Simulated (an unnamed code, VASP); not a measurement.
## TaN in VASP and in the unnamed code

```
Ta N
1.0
     3.15195    0.00000    0.00000
    -1.57597    2.32022    0.00000
     0.00000    0.00000    7.01803
Ta N
2 2
Direct
  0.33333 0.66667 0.03049
  0.66667 0.33333 0.53049
  0.33333 0.66667 0.35451
  0.66667 0.33333 0.85451
```

Change from the starting cell: strain +e along x and -e along y +0.0750, strain +e along z and -e/2 along x and y +0.1500.

Alike in both runs: task single point; functional PBE; k mesh 15 × 15 × 8; occupations gaussian, width 0.15 eV; no spin polarisation.

|  | VASP | unnamed code |
| --- | --- | --- |
| version | VASP 6.6.1 | unnamed code |
| potentials or method | VASP PAW PBE potentials, release 64 (Ta_pv, N) | scalar-relativistic, plane waves, PAW |
| plane-wave cutoff (eV) | 520 | 520 |
| valence electrons in the cell | 32 | 36 |

The unnamed code gave:

- gap on the k mesh at the Fermi level (eV): none
- pressure (GPa): 7.0
- traceless stress, the component that is largest in VASP (GPa): -46.00
- rms of the force components (eV/Å): 1.234

Problem. Estimate VASP's values.

Solution. gap on the k mesh at the Fermi level (eV): none; pressure (GPa): 7.7; traceless stress, the component that is largest in VASP (GPa): -45.92; rms of the force components (eV/Å): 1.275.

Atom by atom the forces differ by 0.041 eV/Å (rms over components). A gap of «none» marks a metal or a gap that the smearing closes. VASP's potentials hold 32 valence electrons a cell and the unnamed code's 36, so a difference there can come from the potentials and not from the codes.

Spin-orbit coupling is off throughout.

How long it took:

|  | VASP | unnamed code |
| --- | --- | --- |
| wall time | not given | 43 s |
| run on | 1 core | 2 threads |
| processor | AMD EPYC 9R45 (Zen 5) | Arm Neoverse N1 |
| launch command | `mpirun -np 1 vasp_std > vasp.out` | `dft run input.yaml --threads 2 --pin off --max-ram 4096MiB --backend cpu --events-out ev --progress --plain --runs-dir out` |

Each time is that of a single run on a host shared with other jobs, which can slow it. A time includes anything else that the run computed. The unnamed code was a development build. These times show the scale of the cost.
